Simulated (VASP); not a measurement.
# SiO2 (P4_32_12) in VASP: a series of runs, part 2 of 2

VASP 6.6.1. Earlier steps stand in the parts before.

**3. Single point, PBEsol**

This run uses another cell than the first one, of 14.79 Å³/atom.

INCAR

```
PREC = Accurate ; ENCUT = 520
EDIFF = 1E-6 ; ISMEAR = -1
SIGMA = 0.05 ; LREAL = False
LASPH = True ; NELM = 80
ALGO = Normal ; ISIF = 2
LWAVE = False ; LCHARG = False
GGA = PS ; NBANDS = 44
```

KPOINTS

```
Automatic mesh
0
Gamma
  6 6 4
```

POSCAR

```
SiO2
1.0
    5.0306290733      0.0000000000      0.0000000000
    0.0000000000      5.0306290733      0.0000000000
    0.0000000000      0.0000000000      7.0127695827
Si O
4 8
Direct
    0.7977288113      0.7977288113      0.5000000000
    0.7022711887      0.2977288113      0.2500000000
    0.2977288113      0.7022711887      0.7500000000
    0.2022711887      0.2022711887      0.0000000000
    0.7602509976      0.1011847127      0.4279690069
    0.8988152873      0.2397490024      0.0720309931
    0.1011847127      0.7602509976      0.5720309931
    0.2602509976      0.3988152873      0.8220309931
    0.2397490024      0.8988152873      0.9279690069
    0.7397490024      0.6011847127      0.3220309931
    0.3988152873      0.2602509976      0.1779690069
    0.6011847127      0.7397490024      0.6779690069
```

Potentials or basis: VASP PAW PBE potentials, release 64 (Si, O).

Started as:

```sh
$ cat potpaw_PBE.64/Si/POTCAR potpaw_PBE.64/O/POTCAR > POTCAR
$ mpirun -np 1 vasp_std > vasp.out
```

OUTCAR:

```text
PREC = Accurate
   ENCUT = 520
   EDIFF = 1E-6
   ISMEAR = -1
   LREAL = False
   LASPH = True
   NELM = 80
   ISIF = 2
   GGA = PS

 ion  position               nearest neighbor table
   1  0.798  0.798  0.500-  10 1.62  12 1.62   5 1.62   7 1.62   2 3.10   3 3.10   2 3.10   3 3.10

   2  0.702  0.298  0.250-   5 1.62   6 1.62  10 1.62  11 1.62   1 3.10   4 3.10   1 3.10   4 3.10

   3  0.298  0.702  0.750-   7 1.62   9 1.62   8 1.62  12 1.62   1 3.10   4 3.10   4 3.10   1 3.10

   4  0.202  0.202  0.000-   8 1.62  11 1.62   9 1.62   6 1.62   2 3.10   3 3.10   3 3.10   2 3.10

   5  0.760  0.101  0.428-   2 1.62   1 1.62
   6  0.899  0.240  0.072-   2 1.62   4 1.62
   7  0.101  0.760  0.572-   3 1.62   1 1.62
   8  0.260  0.399  0.822-   4 1.62   3 1.62
   9  0.240  0.899  0.928-   3 1.62   4 1.62
  10  0.740  0.601  0.322-   1 1.62   2 1.62
  11  0.399  0.260  0.178-   4 1.62   2 1.62
  12  0.601  0.740  0.678-   1 1.62   3 1.62

  LATTYP: Found a simple tetragonal cell.
 ALAT       =     5.0306290733
 C/A-ratio  =     1.3940144424

  Lattice vectors:
[... 215 lines left out ...]
      6     -17.3909      2.00000
[... 1117 lines left out ...]
     43      11.1341      0.00000
     44      11.1372      0.00000

 [... further k-points ...]

------------------------ aborting loop because EDIFF is reached ----------------------------------------

  FORCE on cell =-STRESS in cart. coord.  units (eV):
  Direction    XX          YY          ZZ          XY          YZ          ZX
  --------------------------------------------------------------------------------------
  -------------------------------------------------------------------------------------
  Total        0.5630572      0.5630572      0.5420465      0.0000000      0.0000000      0.0000000
  in kB        5.0831032      5.0831032      4.8934257      0.0000000      0.0000000      0.0000000
  external PRESSURE =       5.0198774 kB  Pullay stress =       0.0000000 kB

 VOLUME and BASIS-vectors are now :
 -----------------------------------------------------------------------------
  energy-cutoff  :      520.00
  volume of cell :      177.47
      direct lattice vectors                 reciprocal lattice vectors
     5.030629073  0.000000000  0.000000000     0.198782296  0.000000000  0.000000000
     0.000000000  5.030629073  0.000000000     0.000000000  0.198782296  0.000000000
     0.000000000  0.000000000  7.012769583     0.000000000  0.000000000  0.142597014

 POSITION                                       TOTAL-FORCE (eV/Angst)
 -----------------------------------------------------------------------------------
      4.01308      4.01308      3.50638         0.019325      0.019325      0.000000
      3.53287      1.49776      1.75319        -0.019325      0.019325      0.000000
      1.49776      3.53287      5.25958         0.019325     -0.019325      0.000000
      1.01755      1.01755      0.00000        -0.019325     -0.019325      0.000000
      3.82454      0.50902      3.00125         0.003314      0.011709      0.014740
      4.52161      1.20609      0.50514        -0.011709     -0.003314     -0.014740
      0.50902      3.82454      4.01152         0.011709      0.003314     -0.014740
      1.30923      2.00629      5.76471         0.003314     -0.011709     -0.014740
      1.20609      4.52161      6.50763        -0.003314     -0.011709      0.014740
      3.72140      3.02434      2.25833        -0.003314      0.011709     -0.014740
      2.00629      1.30923      1.24806        -0.011709      0.003314      0.014740
      3.02434      3.72140      4.75444         0.011709     -0.003314      0.014740
 -----------------------------------------------------------------------------------
    total drift:                                0.000000     -0.000000     -0.000000

  FREE ENERGIE OF THE ION-ELECTRON SYSTEM (eV)
  ---------------------------------------------------
  free  energy   TOTEN  =       -98.6947927999 eV

  energy  without entropy=      -98.6947927999  energy(sigma->0) =      -98.69479280
```

OSZICAR:

```text
N       E                     dE             d eps       ncg     rms          rms(c)
DAV:   1     0.397604865072E+03    0.39760E+03   -0.32603E+04  2640   0.132E+03
DAV:   2    -0.788922804896E+02   -0.47650E+03   -0.46153E+03  3364   0.307E+02
DAV:   3    -0.110172815027E+03   -0.31281E+02   -0.31134E+02  3256   0.842E+01
DAV:   4    -0.110587107097E+03   -0.41429E+00   -0.41348E+00  3312   0.106E+01
DAV:   5    -0.110594681712E+03   -0.75746E-02   -0.75685E-02  3240   0.140E+00    0.286E+01
DAV:   6    -0.988143237730E+02    0.11780E+02   -0.45053E+01  3112   0.306E+01    0.139E+01
DAV:   7    -0.987235262377E+02    0.90798E-01   -0.12680E+00  3124   0.472E+00    0.508E+00
DAV:   8    -0.986815624973E+02    0.41964E-01   -0.64739E-02  3248   0.161E+00    0.186E+00
DAV:   9    -0.986903156660E+02   -0.87532E-02   -0.30645E-02  2872   0.105E+00    0.374E-01
DAV:  10    -0.986946795440E+02   -0.43639E-02   -0.63009E-03  3088   0.350E-01    0.122E-01
DAV:  11    -0.986947561121E+02   -0.76568E-04   -0.17213E-03  3216   0.208E-01    0.326E-02
DAV:  12    -0.986947783900E+02   -0.22278E-04   -0.56963E-05  3104   0.382E-02    0.254E-02
DAV:  13    -0.986947918901E+02   -0.13500E-04   -0.34588E-05  2944   0.273E-02    0.397E-03
DAV:  14    -0.986947927999E+02   -0.90980E-06   -0.10517E-06  2320   0.540E-03
   1 F= -.98694793E+02 E0= -.98694793E+02  d E =-.225255E-10
```

stdout:

```text
POSCAR found type information on POSCAR SiO
 POSCAR found :  2 types and      12 ions
 scaLAPACK will be used
 -----------------------------------------------------------------------------
|                                                                             |
|                                                                             |
|     You enforced a specific xc type in the INCAR file but a different       |
|     I HOPE YOU KNOW WHAT YOU ARE DOING!                                     |
|                                                                             |
 -----------------------------------------------------------------------------

 LDA part: xc-table for (Slater+PW92), standard interpolation
 POSCAR, INCAR and KPOINTS ok, starting setup
 FFT: planning ... GRIDC
 FFT: planning ... GRID_SOFT
 FFT: planning ... GRID
 WAVECAR not read
 entering main loop
```

Wall time 4.5 min (1 thread of Intel Xeon Platinum 8488C (Sapphire Rapids), shared host); peak memory 0.37 GiB.

What came out:

```
Free energy            : -98.6948 eV
Pressure               : 0.5 GPa
Largest force          : 0.027 eV/Å
Band gap on the k mesh : 5.57 eV
```

Forces on the atoms (eV/Å):
```
Si   0.019  0.019  0.000
Si  -0.019  0.019  0.000
Si   0.019 -0.019  0.000
Si  -0.019 -0.019  0.000
O    0.003  0.012  0.015
O   -0.012 -0.003 -0.015
O    0.012  0.003 -0.015
O    0.003 -0.012 -0.015
O   -0.003 -0.012  0.015
O   -0.003  0.012 -0.015
O   -0.012  0.003  0.015
O    0.012 -0.003  0.015
```

Levels at points of the mesh, in eV from the valence-band top:
```
           k point  band 29  band 30  band 31  band 32  band 33  band 34  band 35  band 36
(0.00, 0.00, 0.00)    -0.67    -0.28    -0.28     0.00     5.57     8.65     8.65     8.97
(0.50, 0.00, 0.00)    -0.65    -0.65    -0.48    -0.48     7.57     7.57     9.11     9.11
(0.50, 0.50, 0.00)    -0.59    -0.59    -0.55    -0.55     8.55     8.55     8.65     8.65
(0.00, 0.00, 0.50)    -0.52    -0.52    -0.40    -0.40     6.79     6.79     9.25     9.25
(0.50, 0.00, 0.50)    -0.93    -0.93    -0.17    -0.17     7.82     7.82     8.83     8.83
(0.50, 0.50, 0.50)    -0.64    -0.64    -0.64    -0.64     9.07     9.07     9.07     9.07
```

Caveat: the PAW data sets were made with another functional, which shifts forces and pressure a little.

**4. Single point, PBE**

This run uses another cell than the first one, of 15.28 Å³/atom.

INCAR

```
SYSTEM = SiO2
ALGO = Normal
EDIFF = 1E-6
ENCUT = 520
GGA = PE
ISIF = 2
ISMEAR = -1
LASPH = .TRUE.
LCHARG = .FALSE.
LREAL = .FALSE.
LWAVE = .FALSE.
NBANDS = 44
NELM = 80
PREC = Accurate
SIGMA = 0.05
```

KPOINTS

```
k-points
0
G
  6 6 4
  0 0 0
```

POSCAR

```
SiO2
1.0
    5.0830990960      0.0000000000      0.0000000000
    0.0000000000      5.0830990960      0.0000000000
    0.0000000000      0.0000000000      7.0982125789
Si O
4 8
Direct
    0.7939647573      0.7939647573      0.5000000000
    0.7060352427      0.2939647573      0.2500000000
    0.2939647573      0.7060352427      0.7500000000
    0.2060352427      0.2060352427      0.0000000000
    0.7588606004      0.0936650428      0.4243294357
    0.9063349572      0.2411393996      0.0756705643
    0.0936650428      0.7588606004      0.5756705643
    0.2588606004      0.4063349572      0.8256705643
    0.2411393996      0.9063349572      0.9243294357
    0.7411393996      0.5936650428      0.3256705643
    0.4063349572      0.2588606004      0.1743294357
    0.5936650428      0.7411393996      0.6743294357
```

Started as:

```sh
$ cat potpaw_PBE.64/Si/POTCAR potpaw_PBE.64/O/POTCAR > POTCAR
$ mpirun -np 1 vasp_std > vasp.out
```

Wall time 4.2 min (1 thread of Intel Xeon Platinum 8488C (Sapphire Rapids), shared host); peak memory 0.37 GiB.

It converged, with:

```yaml
Free_energy: -94.9521 eV
Pressure: 0.1 GPa
Largest_force: 0.022 eV/Å
Band_gap_on_the_k_mesh: 5.51 eV
```

Forces on the atoms (eV/Å):
```
Si   0.015  0.015  0.000
Si  -0.015  0.015  0.000
Si   0.015 -0.015  0.000
Si  -0.015 -0.015  0.000
O    0.000 -0.003 -0.006
O    0.003  0.000  0.006
O   -0.003  0.000  0.006
O    0.000  0.003  0.006
O    0.000  0.003 -0.006
O    0.000 -0.003  0.006
O    0.003  0.000 -0.006
O   -0.003  0.000 -0.006
```

Levels at points of the mesh, in eV from the valence-band top:
```tsv
k point	band 30	band 31	band 32	band 33	band 34	band 35
(0.00, 0.00, 0.00)	-0.25	-0.25	0.00	5.51	8.67	8.67
(0.50, 0.00, 0.00)	-0.63	-0.45	-0.45	7.48	7.48	9.12
(0.50, 0.50, 0.00)	-0.59	-0.55	-0.55	8.50	8.50	8.58
(0.00, 0.00, 0.50)	-0.49	-0.39	-0.39	6.70	6.70	9.32
(0.50, 0.00, 0.50)	-0.92	-0.16	-0.16	7.71	7.71	8.71
(0.50, 0.50, 0.50)	-0.64	-0.64	-0.64	9.01	9.01	9.01
```

A k mesh can miss the band edges.

**5. The runs side by side**

```tsv
level	potentials or basis	cell	gap on the mesh (eV)	pressure (GPa)	largest force (eV/Å)
LDA	VASP PAW LDA potentials, release 64 (Si, O)	a = 4.948, b = 4.948, c = 6.878 Å, 12 atoms, atomic positions A	5.55	0.6	0.03
PBEsol	VASP PAW PBE potentials, release 64 (Si, O)	a = 5.031, b = 5.031, c = 7.013 Å, 12 atoms, atomic positions B	5.57	0.5	0.03
PBE	VASP PAW PBE potentials, release 64 (Si, O)	a = 5.083, b = 5.083, c = 7.098 Å, 12 atoms, atomic positions C	5.51	0.1	0.02
```

Alike in all rows: task single point; no spin polarisation; k mesh 6 × 6 × 4; cutoff (eV) 520; smearing fermi-dirac 0.05 eV.

Caveats: the PAW data sets were made with another functional, which shifts forces and pressure a little (at least some runs).

Total energies depend on the potentials used, so only differences within one code and one set of settings carry meaning.
